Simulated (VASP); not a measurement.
Wanted: the native input for a VASP 6.6.1 run.

```
Task                   : single point
Functional             : PBE
Potentials or basis    : VASP PAW PBE potentials, release 64 (Dy_3, Mg, F), 4f in core
Cutoff                 : 600 eV
k mesh                 : 4 × 4 × 3
Occupations            : gaussian, width 0.2 eV
Spin                   : no spin polarisation
Dipole correction      : no
Further INCAR settings : ALGO = Normal; EDIFF = 1e-06; NBANDS = 27
```

The structure of DyMgF lies in POSCAR:

```
DyMgF
1.0
    2.7863706171     -5.2087321699      0.0000000000
    2.7863706171      5.2087321699      0.0000000000
    0.0000000000      0.0000000000      6.3894328211
Dy Mg F
2 2 2
Direct
    0.5000000000      0.5000000000      0.2333900733
    0.5000000000      0.5000000000      0.7666099267
    0.1295103940      0.8704896060      0.0000000000
    0.8704896060      0.1295103940      0.0000000000
    0.6819164765      0.3180835235      0.0000000000
    0.3180835235      0.6819164765      0.0000000000
```

The cell was generated, and may not be a known phase.

The input as run:

INCAR

```
SYSTEM = DyMgF
  ALGO = Normal
  EDIFF = 1E-6
  ENCUT = 600
  GGA = PE
  GGA_COMPAT = .False.
  ISIF = 2
  ISMEAR = 0
  LASPH = .True.
  LCHARG = .False.
  LMAXMIX = 6
  LREAL = .False.
  LWAVE = .False.
  NBANDS = 27
  NELM = 200
  PREC = Accurate
  SIGMA = 0.2
```

KPOINTS

```
k-points
0
Gamma
  4 4 3
  0 0 0
```

Potentials or basis: VASP PAW PBE potentials, release 64 (Dy_3, Mg, F), 4f in core.

The run is started by

```console
$ cat potpaw_PBE.64/Dy_3/POTCAR potpaw_PBE.64/Mg/POTCAR potpaw_PBE.64/F/POTCAR > POTCAR
$ mpirun -np 1 vasp_std > vasp.out
```

It gave:

```
Pressure               : 0.0 GPa
Largest force          : 0.023 eV/Å
Band gap on the k mesh : zero (bands 18 and 19 overlap by 0.52 eV)
```

Caveat: spin-orbit coupling is left out, which moves the levels of the heavy elements; the 4f electrons are frozen in the core, so they carry no moment and show no levels; the run has no spin polarisation.

Wall time 85 s on 1 thread of Intel(R) Xeon(R) Platinum 8488C (Sapphire Rapids) (shared host), peak memory 0.39 GiB.
